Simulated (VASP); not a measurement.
Set up this calculation in VASP 6.6.1, as the native input.

| Property | Result |
| --- | --- |
| Task | single point |
| Functional | PBEsol |
| Potentials or basis | VASP PAW PBE potentials, release 64 (Ti_sv, Co) |
| Cutoff | 520 eV |
| k mesh | 20 × 20 × 20 |
| Occupations | gaussian, width 0.15 eV |
| Spin | collinear spin, ferromagnetic start |
| Starting moments | [0.0, 0.75] μB |
| Dipole correction | no |
| Further INCAR settings | ALGO = Normal; EDIFF = 1e-06; NBANDS = 22 |

The structure of TiCo lies in POSCAR:

```
TiCo
1.0
    2.9385037636      0.0000000000      0.0000000000
    0.0000000000      2.9385037636      0.0000000000
    0.0000000000      0.0000000000      2.9385037636
Ti Co
1 1
Direct
    0.0000000000      0.0255231934      0.0000000000
    0.5000000000      0.4792694300      0.5000000000
```

This cell differs from its parent crystal: atoms displaced along a vibrational mode.

These files were run (other wordings do the same):

INCAR

```
PREC     = Accurate       # precision mode
ENCUT    = 520            # plane-wave cutoff, eV
EDIFF    = 1E-6           # SCF threshold, eV
ISMEAR   = 0              # smearing method
SIGMA    = 0.15           # smearing width, eV
LREAL    = F              # projectors in reciprocal space
LASPH    = T              # aspherical terms in the spheres
NELM     = 150            # most SCF steps
ALGO     = Normal         # electronic algorithm
ISIF     = 2              # what is computed and relaxed
LWAVE    = F              # write WAVECAR
LCHARG   = F              # write CHGCAR
ISPIN    = 2              # spin polarisation
MAGMOM   = 0 0.75         # initial moments
LORBIT   = 11             # projections on sites
LMAXMIX  = 4              # l up to which the mixer works
GGA      = PS             # functional
NBANDS   = 22             # bands
```

KPOINTS

```
Automatic mesh
0
Gamma
  20 20 20
```

Potentials or basis: VASP PAW PBE potentials, release 64 (Ti_sv, Co).

Command:

```sh
$ cat potpaw_PBE.64/Ti_sv/POTCAR potpaw_PBE.64/Co/POTCAR > POTCAR
$ mpirun -np 1 vasp_std > vasp.out
```

Results of the run:

- Pressure: 0.5 GPa
- Largest force: 0.693 eV/Å
- Net moment: 0.56 μB per cell
- Site moments: Ti +0.00; Co +0.58 μB
- Valence electrons inside the program's atomic spheres: Ti 10.37; Co 8.39

Caveat: the cell differs from its parent crystal (atoms displaced along a vibrational mode); the PAW data sets were made with another functional, which shifts forces and pressure a little.

Run time: 18 min on 1 thread of Oxide Virtual Turin-like Processor, on a shared host, peak memory 0.63 GiB.
